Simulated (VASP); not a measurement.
# Zn2Ga2O5 (an interface model) in VASP: notebook

The runs below take Zn2Ga2O5 (an interface model) through single point, with LDA.

Everything below comes from runs of VASP 6.6.1. Logs are shortened: lines on timing, memory, paths and dates and some standing lists are left out, and cuts for length are marked.

**1. The cell of the first run**

The cell holds layers of an interface, 36 atoms: a = 3.016 Å, b = 5.751 Å, c = 21.853 Å, α = 90.00°, β = 90.00°, γ = 90.00°.

**2. Single point, LDA**

Input file INCAR:

```
PREC = Accurate ; ENCUT = 520
EDIFF = 1E-6 ; ISMEAR = 0
SIGMA = 0.05 ; LREAL = Auto
LASPH = T ; NELM = 60
ALGO = Normal ; ISIF = 2
LWAVE = F ; LCHARG = F
NBANDS = 184 ; LUSENCCL = F
```

Input file KPOINTS:

```
regular mesh
0
Gamma
  9 5 1
```

Input file POSCAR:

```
Zn2Ga2O5
1.0
    3.0157754866      0.0000000000      0.0000000000
    0.0000000000      5.7510320013      0.0000000000
    0.0000000000      0.0000000000     21.8532556828
O Ga Zn
20 8 8
Direct
    0.5000000000      0.7260822559      0.0228798861
    0.5000000000      0.2769291592      0.0268648216
    0.0000000000      0.9930560828      0.1143133112
    0.0000000000      0.5082308841      0.1181673001
   -0.5000000000      1.2243578076      0.2056157897
   -0.5000000000      0.7752047110      0.2096007252
    0.0000000000      0.9767257393      0.2925804477
    0.0000000000      0.5275726427      0.2965653833
   -0.5000000000      1.2436995662      0.3840138728
   -0.5000000000      0.7588743675      0.3878678618
   -1.0000000000      1.4750012910      0.4753163513
   -1.0000000000      1.0258481944      0.4793012869
   -1.0000000000      1.0258481944      0.5561777040
   -1.5000000000      1.5258481944      0.5561777040
   -1.5000000000      1.2111160726      0.6745185879
   -1.0000000000      1.7111160726      0.6745185879
   -1.0000000000      1.0258481944      0.7928594717
   -1.5000000000      1.5258481944      0.7928594717
   -1.5000000000      1.2111160726      0.9112003555
   -1.0000000000      1.7111160726      0.9112003555
    0.0000000000      0.4853065035      0.0305374014
    0.5000000000      1.0002391156      0.0673187018
   -0.5000000000      0.5010478513      0.1651619096
    0.0000000000      1.0159804634      0.2019432099
   -0.5000000000      0.7359499869      0.3002379630
    0.0000000000      1.2508825990      0.3370192634
   -1.0000000000      0.7516913347      0.4348624712
   -0.5000000000      1.2666239468      0.4716437716
   -1.5000000000      1.2078220616      0.5854896448
   -1.0000000000      1.7078220616      0.5854896448
   -1.0000000000      1.0291422054      0.7038305286
   -1.5000000000      1.5291422054      0.7038305286
   -1.5000000000      1.2078220616      0.8221714124
   -1.0000000000      1.7078220616      0.8221714124
   -1.0000000000      1.0291422054      0.9405122963
   -1.5000000000      1.5291422054      0.9405122963
```

Potentials or basis: VASP PAW LDA potentials, release 64 (O, Ga_d, Zn).

The run is started by

```
cat potpaw_LDA.64/O/POTCAR potpaw_LDA.64/Ga_d/POTCAR potpaw_LDA.64/Zn/POTCAR > POTCAR
mpirun -np 1 vasp_std > vasp.out
```

OUTCAR:

```text
PREC = Accurate
   ENCUT = 520
   EDIFF = 1E-6
   ISMEAR = 0
   LREAL = Auto
   LASPH = T
   NELM = 60
   ISIF = 2

 ion  position               nearest neighbor table
   1  0.500  0.726  0.023-  22 1.85  21 2.05  21 2.05  36 2.13
   2  0.500  0.277  0.027-  22 1.82  21 1.93  21 1.93  36 2.38
   3  0.000  0.993  0.114-  22 1.82  22 1.82  24 1.92
   4  0.000  0.508  0.118-  23 1.82  23 1.82  21 1.92
   5  0.500  0.224  0.206-  23 1.82  24 1.93  24 1.93
   6  0.500  0.775  0.210-  23 1.85  25 1.99  24 2.05  24 2.05
   7  0.000  0.977  0.293-  26 1.85  24 1.99  25 2.05  25 2.05
   8  0.000  0.528  0.297-  26 1.82  25 1.93  25 1.93
   9  0.500  0.244  0.384-  26 1.82  26 1.82  28 1.92
  10  0.500  0.759  0.388-  27 1.82  27 1.82  25 1.92
  11  0.000  0.475  0.475-  27 1.82  28 1.93  28 1.93
  12  0.000  0.026  0.479-  13 1.68  27 1.85  28 2.05  28 2.05
  13  0.000  0.026  0.556-  12 1.68  30 1.94  29 1.94  29 1.94
  14  0.500  0.526  0.556-  29 1.94  30 1.94  30 1.94  28 2.37
  15  0.500  0.211  0.675-  32 1.94  31 1.94  31 1.94  29 1.95
  16  0.000  0.711  0.675-  31 1.94  32 1.94  32 1.94  30 1.95
  17  0.000  0.026  0.793-  34 1.94  33 1.94  33 1.94  31 1.95
  18  0.500  0.526  0.793-  33 1.94  34 1.94  34 1.94  32 1.95
  19  0.500  0.211  0.911-  36 1.94  35 1.94  35 1.94  33 1.95
  20  0.000  0.711  0.911-  35 1.94  36 1.94  36 1.94  34 1.95
  21  0.000  0.485  0.031-   4 1.92   2 1.93   2 1.93   1 2.05   1 2.05  36 2.49  36 2.49
  22  0.500  0.000  0.067-   2 1.82   3 1.82   3 1.82   1 1.85
  23  0.500  0.501  0.165-   5 1.82   4 1.82   4 1.82   6 1.85
  24  0.000  0.016  0.202-   3 1.92   5 1.93   5 1.93   7 1.99   6 2.05   6 2.05
  25  0.500  0.736  0.300-  10 1.92   8 1.93   8 1.93   6 1.99   7 2.05   7 2.05
  26  0.000  0.251  0.337-   8 1.82   9 1.82   9 1.82   7 1.85
  27  0.000  0.752  0.435-  11 1.82  10 1.82  10 1.82  12 1.85
  28  0.500  0.267  0.472-   9 1.92  11 1.93  11 1.93  12 2.05  12 2.05  14 2.37  29 2.51
  29  0.500  0.208  0.585-  14 1.94  13 1.94  13 1.94  15 1.95  28 2.51
  30  0.000  0.708  0.585-  13 1.94  14 1.94  14 1.94  16 1.95
  31  0.000  0.029  0.704-  16 1.94  15 1.94  15 1.94  17 1.95
  32  0.500  0.529  0.704-  15 1.94  16 1.94  16 1.94  18 1.95
  33  0.500  0.208  0.822-  18 1.94  17 1.94  17 1.94  19 1.95
  34  0.000  0.708  0.822-  17 1.94  18 1.94  18 1.94  20 1.95
  35  0.000  0.029  0.941-  20 1.94  19 1.94  19 1.94
  36  0.500  0.529  0.941-  19 1.94  20 1.94  20 1.94   1 2.13   2 2.38  21 2.49  21 2.49

  LATTYP: Found a simple orthorhombic cell.
 ALAT       =     3.0157754866
 B/A-ratio  =     1.9069828065
 C/A-ratio  =     7.2463138519

  Lattice vectors:

 A1 = (   3.0157754866,   0.0000000000,   0.0000000000)
 A2 = (   0.0000000000,   5.7510320013,   0.0000000000)
 A3 = (   0.0000000000,   0.0000000000,  21.8532556828)

Analysis of symmetry for initial positions (statically):
=====================================================================
 Subroutine PRICEL returns:
 Original cell was already a primitive cell.

 Routine SETGRP: Setting up the symmetry group for a
 simple orthorhombic supercell.

 Subroutine GETGRP returns: Found  2 space group operations
 (whereof  2 operations were pure point group operations)
 out of a pool of  8 trial point group operations.

The static configuration has the point symmetry C_1h.

Analysis of symmetry for dynamics (positions and initial velocities):
=====================================================================
 Subroutine PRICEL returns:
 Original cell was already a primitive cell.

 Routine SETGRP: Setting up the symmetry group for a
 simple orthorhombic supercell.

 Subroutine GETGRP returns: Found  2 space group operations
 (whereof  2 operations were pure point group operations)
 out of a pool of  8 trial point group operations.

The dynamic configuration has the point symmetry C_1h.

 Subroutine INISYM returns: Found  2 space group operations
 (whereof  2 operations are pure point group operations),
 and found     1 'primitive' translations

----------------------------------------------------------------------------------------

                                     Primitive cell

  volume of cell :     379.0190

  direct lattice vectors                    reciprocal lattice vectors
     3.015775487  0.000000000  0.000000000     0.331589671  0.000000000  0.000000000
     0.000000000  5.751032001  0.000000000     0.000000000  0.173881835  0.000000000
     0.000000000  0.000000000 21.853255683     0.000000000  0.000000000  0.045759772

  length of vectors
[... 87 lines left out ...]
 Generating k-lattice:

  Cartesian coordinates                     Fractional coordinates (reciprocal lattice)
     0.036843297  0.000000000  0.000000000     0.111111111  0.000000000  0.000000000
     0.000000000  0.034776367  0.000000000     0.000000000  0.200000000  0.000000000
     0.000000000  0.000000000  0.045759772     0.000000000  0.000000000  1.000000000

  Length of vectors
     0.036843297  0.034776367  0.045759772

  Shift w.r.t. Gamma in fractional coordinates (k-lattice)
     0.000000000  0.000000000  0.000000000

 Subroutine IBZKPT returns following result:
 ===========================================

 Found     15 irreducible k-points:

 Following reciprocal coordinates:
            Coordinates               Weight
  0.000000  0.000000  0.000000      1.000000
  0.111111  0.000000  0.000000      2.000000
  0.222222  0.000000  0.000000      2.000000
  0.333333  0.000000  0.000000      2.000000
  0.444444  0.000000  0.000000      2.000000
  0.000000  0.200000  0.000000      2.000000
  0.111111  0.200000  0.000000      4.000000
  0.222222  0.200000  0.000000      4.000000
  0.333333  0.200000  0.000000      4.000000
  0.444444  0.200000  0.000000      4.000000
  0.000000  0.400000  0.000000      2.000000
  0.111111  0.400000  0.000000      4.000000
  0.222222  0.400000  0.000000      4.000000
  0.333333  0.400000  0.000000      4.000000
  0.444444  0.400000  0.000000      4.000000
   k-points           NKPTS =     15   k-points in BZ     NKDIM =     15   number of bands    NBANDS=    184
   number of dos      NEDOS =    301   number of ions     NIONS =     36
   total plane-waves  NPLWV = 193536
   dimension x,y,z NGX =    24 NGY =   48 NGZ =  168
   dimension x,y,z NGXF=    48 NGYF=   96 NGZF=  336
   ions per type =              20   8   8
   NGX,Y,Z   is equivalent  to a cutoff of  13.23, 13.88, 12.78 a.u.
   NGXF,Y,Z  is equivalent  to a cutoff of  26.46, 27.75, 25.56 a.u.
 SYSTEM =  unknown system
   PREC   = accura    normal or accurate (medium, high low for compatibility)
   ISTART =      0    job   : 0-new  1-cont  2-samecut
   ICHARG =      2    charge: 1-file 2-atom 10-const
   ISPIN  =      1    spin polarized calculation?
   LNONCOLLINEAR =      F non collinear calculations
   LSORBIT =      F    spin-orbit coupling
   LASPH  =      T    aspherical Exc in radial PAW
   ENCUT  =  520.0 eV  38.22 Ry    6.18 a.u.   5.61 10.69 40.63*2*pi/ulx,y,z
   NELM   =     60;   NELMIN=  2; NELMDL= -5     # of ELM steps
   EDIFF  = 0.1E-05   stopping-criterion for ELM
   LREAL  =      T    real-space projection
   EDIFFG = 0.1E-04   stopping-criterion for IOM
   NSW    =      0    number of steps for IOM
[... 5 lines left out ...]
   TEBEG  =    0.0;   TEEND  =   0.0 temperature during run
   PSTRESS=    0.0 pullay stress
   NELECT =     320.0000    total number of electrons
   NUPDOWN=      -1.0000    fix difference up-down
   EMIN   =  10.00;   EMAX   =-10.00  energy-range for DOS
   EFERMI =   0.00;   METHOD = LEGACY
   ISMEAR =     0;   SIGMA  =   0.05  broadening in eV -4-tet -1-fermi 0-gaus
   EFERMI_NEDOS =   21; number of points for ismear=-14 and -15
   IALGO  =     38    algorithm
   IMIX   =      4    mixing-type and parameters
     AMIX     =   0.40;   BMIX     =  1.00
     AMIX_MAG =   1.60;   BMIX_MAG =  1.00
  volume/ion in A,a.u.               =      10.53        71.05
  Fermi-wavevector in a.u.,A,eV,Ry     =   1.547288  2.923950 32.573713  2.394100
  Thomas-Fermi vector in A             =   2.652403
   LORBIT       =      0    0 simple, 1 ext, 2 COOP (PROOUT), +10 PAW based schemes
   GGA     = CA    functional components
   LHFCALC =     F    Hartree Fock is set to
   AEXX    =    0.0000 exact exchange contribution
   IVDW    =     0    specifies the selected vdW correction
   LEPSILON=     F    determine dielectric tensor
   LRPA    =     F    only Hartree local field effects (RPA)
 non-spin polarized calculation
 Gauss-broadening in eV      SIGMA  =   0.05
  energy-cutoff  :      520.00
  volume of cell :      379.02
 maximum number of plane-waves:     10251
 NGX is ok and might be reduce to    24

 number of electron     320.0000072 magnetization

 Free energy of the ion-electron system (eV)
  ---------------------------------------------------
  ext. energy  EPLUGINS =         0.00000000
  ---------------------------------------------------
  free energy    TOTEN  =      -212.04966539 eV

  energy without entropy =     -212.03594109  energy(sigma->0) =     -212.04280324

 E-fermi :   5.0156     XC(G=0): -12.1790

 val. band max:        5.0108841087   @ k =   0.2222   0.2000   0.0000
 cond. band min:       5.0192824355   @ k =   0.2222   0.4000   0.0000
 fundamental gap:      0.0083983268
 Fermi energy:         5.0156038915

 k-point     1 :       0.0000    0.0000    0.0000
  band No.  band energies     occupation
      1     -16.7851      2.00000
      2     -16.7309      2.00000
      3     -16.2931      2.00000
      4     -15.7719      2.00000
      5     -15.4977      2.00000
      6     -15.3826      2.00000
[... 2614 lines left out ...]
    171       9.6460      0.00000
    172       9.8832      0.00000
 [bands above 172 left out]

------------------------ aborting loop because EDIFF is reached ----------------------------------------

  FORCE on cell =-STRESS in cart. coord.  units (eV):
  Direction    XX          YY          ZZ          XY          YZ          ZX
  --------------------------------------------------------------------------------------
  -------------------------------------------------------------------------------------
  Total       16.9347072     -1.1140043     28.2009094      0.0000000     -1.6165008      0.0000000
  in kB       71.5858746     -4.7090849    119.2100190      0.0000000     -6.8332225      0.0000000
  external PRESSURE =      62.0289362 kB  Pullay stress =       0.0000000 kB

 VOLUME and BASIS-vectors are now :
 -----------------------------------------------------------------------------
  energy-cutoff  :      520.00
  volume of cell :      379.02
      direct lattice vectors                 reciprocal lattice vectors
     3.015775487  0.000000000  0.000000000     0.331589671  0.000000000  0.000000000
     0.000000000  5.751032001  0.000000000     0.000000000  0.173881835  0.000000000
     0.000000000  0.000000000 21.853255683     0.000000000  0.000000000  0.045759772

 POSITION                                       TOTAL-FORCE (eV/Angst)
 -----------------------------------------------------------------------------------
      1.50789      4.17572      0.50000         0.000000     -0.412118     -0.229540
      1.50789      1.59263      0.58708         0.000000     -0.129202     -0.025012
      0.00000      5.71110      2.49812         0.000000      0.079273      0.002542
      0.00000      2.92285      2.58234         0.000000     -0.114924     -0.351472
      1.50789      1.29029      4.49337         0.000000      0.015512     -0.078992
      1.50789      4.45823      4.58046         0.000000      0.026677     -0.176968
[... 28 lines left out ...]
      0.00000      0.16760     20.55326         0.000000      0.042423     -0.812318
      1.50789      3.04311     20.55326         0.000000      0.568834     -1.661210
 -----------------------------------------------------------------------------------
    total drift:                                0.000000     -0.007765      0.037445

  FREE ENERGIE OF THE ION-ELECTRON SYSTEM (eV)
  ---------------------------------------------------
  free  energy   TOTEN  =      -212.0496653868 eV

  energy  without entropy=     -212.0359410910  energy(sigma->0) =     -212.04280324
```

It took 14 min on 1 × NVIDIA H100 80GB with 1 thread of AMD EPYC 7R13 (Zen 3), shared host; peak memory 1.9 GiB.

Results:

```yaml
Free_energy: -212.0497 eV
Pressure: 6.2 GPa
Largest_force: 5.141 eV/Å
Band_gap_on_the_k_mesh: zero (bands 160 and 161 overlap by 0.54 eV)
```

Forces in eV/Å, atoms in the order of the input:
```
O    0.000 -0.412 -0.230
O    0.000 -0.129 -0.025
O    0.000  0.079  0.003
O    0.000 -0.115 -0.351
O    0.000  0.016 -0.079
O    0.000  0.027 -0.177
O    0.000 -0.083 -0.170
O    0.000  0.046 -0.170
O    0.000 -0.094 -0.103
O    0.000  0.109 -0.144
O    0.000 -0.898 -1.979
O    0.000  0.719 -4.774
O    0.000 -0.232  5.136
O    0.000 -0.169  1.965
O    0.000 -0.050  0.125
O    0.000  0.122  0.351
O    0.000 -0.009  0.272
O    0.000 -0.017  0.316
O    0.000 -0.404 -0.069
O    0.000  0.151  0.045
Ga   0.000  0.971  2.387
Ga   0.000 -0.737  0.852
Ga   0.000  0.050  0.314
Ga   0.000 -0.044  0.343
Ga   0.000  0.014  0.167
Ga   0.000 -0.006  0.176
Ga   0.000 -0.643 -0.175
Ga   0.000  1.431 -1.043
Zn   0.000  0.814  1.186
Zn   0.000 -1.073 -0.239
Zn   0.000 -0.088 -0.221
Zn   0.000  0.044 -0.357
Zn   0.000 -0.019 -0.397
Zn   0.000  0.020 -0.459
Zn   0.000  0.042 -0.812
Zn   0.000  0.569 -1.661
```

(Part 1 of 2 ends here.)
